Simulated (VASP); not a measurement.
# TiN (Fm-3m) in VASP: single point with PBEsol

Aim: the single point of TiN with PBEsol.

Program: VASP 6.6.1. These are calculated values, not measurements. Logs are shortened: lines on timing, memory, paths and dates and some standing lists are left out, and cuts for length are marked.

## (1) The cell of the first run

Symmetry: Fm-3m, No. 225, cubic system. Conventional cell: a = 4.169 Å, b = 4.169 Å, c = 4.169 Å, α = 90.00°, β = 90.00°, γ = 90.00°. Ti (site symmetry m-3m) has 6 N at 2.08 Å within 2.8 Å. Within 2.8 Å of N (site symmetry m-3m) lie 6 Ti at 2.08 Å.

## (2) Single point, PBEsol

Contents of INCAR:

```
SYSTEM = TiN
PREC = Accurate
ENCUT = 600
EDIFF = 1E-6
ISMEAR = 0
SIGMA = 0.1
LREAL = .False.
LASPH = .True.
NELM = 120
ALGO = Normal
ISIF = 2
LWAVE = .False.
LCHARG = .False.
GGA = PS
NBANDS = 16
GGA_COMPAT = .False.
```

Contents of KPOINTS:

```
regular mesh
0
Gamma
  27 27 27
  0 0 0
```

Contents of POSCAR:

```
TiN
1.0
    0.0000000000      2.0842901367      2.0842901367
    2.0842901367      0.0000000000      2.0842901367
    2.0842901367      2.0842901367      0.0000000000
Ti N
1 1
Direct
    0.0000000000      0.0000000000      0.0000000000
    0.5000000000      0.5000000000      0.5000000000
```

Potentials or basis: VASP PAW PBE potentials, release 64 (Ti_sv, N).

On the command line:

```console
$ cat potpaw_PBE.64/Ti_sv/POTCAR potpaw_PBE.64/N/POTCAR > POTCAR
$ mpirun -np 1 vasp_std > vasp.out
```

OUTCAR:

```text
SYSTEM = TiN
   PREC = Accurate
   ENCUT = 600
   EDIFF = 1E-6
   ISMEAR = 0
   LREAL = .False.
   LASPH = .True.
   NELM = 120
   ISIF = 2
   GGA = PS

 ion  position               nearest neighbor table
   1  0.000  0.000  0.000-   2 2.08   2 2.08   2 2.08   2 2.08   2 2.08   2 2.08
   2  0.500  0.500  0.500-   1 2.08   1 2.08   1 2.08   1 2.08   1 2.08   1 2.08

  LATTYP: Found a face centered cubic cell.
 ALAT       =     4.1685802734

  Lattice vectors:

 A1 = (   0.0000000000,   2.0842901367,   2.0842901367)
 A2 = (   2.0842901367,   0.0000000000,   2.0842901367)
 A3 = (   2.0842901367,   2.0842901367,   0.0000000000)

Analysis of symmetry for initial positions (statically):
=====================================================================
 Subroutine PRICEL returns:
 Original cell was already a primitive cell.

 Routine SETGRP: Setting up the symmetry group for a
 face centered cubic supercell.

 Subroutine GETGRP returns: Found 48 space group operations
 (whereof 48 operations were pure point group operations)
 out of a pool of 48 trial point group operations.

The static configuration has the point symmetry O_h .

Analysis of symmetry for dynamics (positions and initial velocities):
=====================================================================
 Subroutine PRICEL returns:
 Original cell was already a primitive cell.

 Routine SETGRP: Setting up the symmetry group for a
 face centered cubic supercell.

 Subroutine GETGRP returns: Found 48 space group operations
 (whereof 48 operations were pure point group operations)
 out of a pool of 48 trial point group operations.

The dynamic configuration has the point symmetry O_h .

 Subroutine INISYM returns: Found 48 space group operations
 (whereof 48 operations are pure point group operations),
 and found     1 'primitive' translations

----------------------------------------------------------------------------------------

                                     Primitive cell

  volume of cell :      18.1094

  direct lattice vectors                    reciprocal lattice vectors
     0.000000000  2.084290137  2.084290137    -0.239889827  0.239889827  0.239889827
     2.084290137  0.000000000  2.084290137     0.239889827 -0.239889827  0.239889827
     2.084290137  2.084290137  0.000000000     0.239889827  0.239889827 -0.239889827

  length of vectors
     2.947631379  2.947631379  2.947631379     0.415501368  0.415501368  0.415501368

  position of ions in fractional coordinates (direct lattice)
     0.000000000  0.000000000  0.000000000
     0.500000000  0.500000000  0.500000000

[... 78 lines left out ...]
   EDIFFG = 0.1E-04   stopping-criterion for IOM
   NSW    =      0    number of steps for IOM
   IBRION =     -1    ionic relax: 0-MD 1-quasi-New 2-CG
   NFREE  =      0    steps in history (QN), initial steepest desc. (CG)
   ISIF   =      2    stress and relaxation
   ISYM   =      2    0-nonsym 1-usesym 2-fastsym
   POTIM  = 0.5000    time-step for ionic-motion
   TEBEG  =    0.0;   TEEND  =   0.0 temperature during run
   PSTRESS=    0.0 pullay stress
   NELECT =      17.0000    total number of electrons
   NUPDOWN=      -1.0000    fix difference up-down
   EMIN   =  10.00;   EMAX   =-10.00  energy-range for DOS
   EFERMI =   0.00;   METHOD = LEGACY
   ISMEAR =     0;   SIGMA  =   0.10  broadening in eV -4-tet -1-fermi 0-gaus
   EFERMI_NEDOS =   21; number of points for ismear=-14 and -15
   IALGO  =     38    algorithm
   IMIX   =      4    mixing-type and parameters
     AMIX     =   0.40;   BMIX     =  1.00
     AMIX_MAG =   1.60;   BMIX_MAG =  1.00
  volume/ion in A,a.u.               =       9.05        61.10
  Fermi-wavevector in a.u.,A,eV,Ry     =   1.602961  3.029157 34.959953  2.569484
  Thomas-Fermi vector in A             =   2.699699
   LORBIT       =      0    0 simple, 1 ext, 2 COOP (PROOUT), +10 PAW based schemes
   GGA     = PS    functional components
   LHFCALC =     F    Hartree Fock is set to
   AEXX    =    0.0000 exact exchange contribution
   IVDW    =     0    specifies the selected vdW correction
   LEPSILON=     F    determine dielectric tensor
   LRPA    =     F    only Hartree local field effects (RPA)
 non-spin polarized calculation
 Gauss-broadening in eV      SIGMA  =   0.10
  energy-cutoff  :      600.00
  volume of cell :       18.11
 maximum number of plane-waves:       620
   NGX = 11   NGY = 11   NGZ = 11

 number of electron      16.9999998 magnetization

 Free energy of the ion-electron system (eV)
  ---------------------------------------------------
  ext. energy  EPLUGINS =         0.00000000
  ---------------------------------------------------
  free energy    TOTEN  =       -20.77077792 eV

  energy without entropy =      -20.76683662  energy(sigma->0) =      -20.76880727

 E-fermi :  12.0297     XC(G=0): -13.5137

 val. band max:       12.0254584643   @ k =  -0.1481   0.1481   0.0000
 cond. band min:      12.0302582788   @ k =  -0.1852   0.0370   0.0000
 fundamental gap:      0.0047998145
 Fermi energy:        12.0296941880

 k-point     1 :       0.0000    0.0000    0.0000
  band No.  band energies     occupation
      1     -45.5041      2.00000
      2     -21.5418      2.00000
      3     -21.5418      2.00000
      4     -21.5418      2.00000
      5      -5.3301      2.00000
      6       9.9453      2.00000
[... 433 lines left out ...]
      3     -21.6051      2.00000
      4     -21.5955      2.00000
      5      -3.2413      2.00000
      6       4.6077      2.00000
[... 8 lines left out ...]
     15      25.6590      0.00000
     16      28.1168      0.00000

 [... further k-points ...]

------------------------ aborting loop because EDIFF is reached ----------------------------------------

  FORCE on cell =-STRESS in cart. coord.  units (eV):
  Direction    XX          YY          ZZ          XY          YZ          ZX
  --------------------------------------------------------------------------------------
  -------------------------------------------------------------------------------------
  Total        0.9456801      0.9456801      0.9456801      0.0000000      0.0000000     -0.0000000
  in kB       83.6662549     83.6662549     83.6662549      0.0000000      0.0000000     -0.0000000
  external PRESSURE =      83.6662549 kB  Pullay stress =       0.0000000 kB

 VOLUME and BASIS-vectors are now :
 -----------------------------------------------------------------------------
  energy-cutoff  :      600.00
  volume of cell :       18.11
      direct lattice vectors                 reciprocal lattice vectors
     0.000000000  2.084290137  2.084290137    -0.239889827  0.239889827  0.239889827
     2.084290137  0.000000000  2.084290137     0.239889827 -0.239889827  0.239889827
     2.084290137  2.084290137  0.000000000     0.239889827  0.239889827 -0.239889827

 POSITION                                       TOTAL-FORCE (eV/Angst)
 -----------------------------------------------------------------------------------
      0.00000      0.00000      0.00000         0.000000      0.000000     -0.000000
      2.08429      2.08429      2.08429         0.000000      0.000000      0.000000
 -----------------------------------------------------------------------------------
    total drift:                                0.000000     -0.000000     -0.000000

  FREE ENERGIE OF THE ION-ELECTRON SYSTEM (eV)
  ---------------------------------------------------
  free  energy   TOTEN  =       -20.7707779180 eV

  energy  without entropy=      -20.7668366162  energy(sigma->0) =      -20.76880727
```

stdout:

```text
POSCAR found type information on POSCAR TiN
 POSCAR found :  2 types and       2 ions
 scaLAPACK will be used
 -----------------------------------------------------------------------------
|                                                                             |
|                                                                             |
|     You enforced a specific xc type in the INCAR file but a different       |
|     I HOPE YOU KNOW WHAT YOU ARE DOING!                                     |
|                                                                             |
 -----------------------------------------------------------------------------

 LDA part: xc-table for (Slater+PW92), standard interpolation
 POSCAR, INCAR and KPOINTS ok, starting setup
 FFT: planning ... GRIDC
 FFT: planning ... GRID_SOFT
 FFT: planning ... GRID
 WAVECAR not read
 entering main loop
```

Run time: 3.3 min. Hardware: 1 thread of AMD EPYC 7R43 (Zen 3), shared host; peak memory 0.27 GiB.

Results:

```
Free energy            : -20.7708 eV
Pressure               : 8.4 GPa
Band gap on the k mesh : zero (an odd number of electrons rules out a gap without spin polarisation)
```

Levels at points of the mesh, in eV from the Fermi level:
```
           k point  band 7  band 8  band 9  band 10  band 11  band 12
(0.00, 0.00, 0.00)   -2.08   -2.08   -0.68    -0.68    -0.68     0.62
```

Caveat: the cell stands under pressure; the PAW data sets were made with another functional, which shifts forces and pressure a little; an odd number of electrons without spin polarisation forces a metal; a magnetic or distorted state may lie lower.
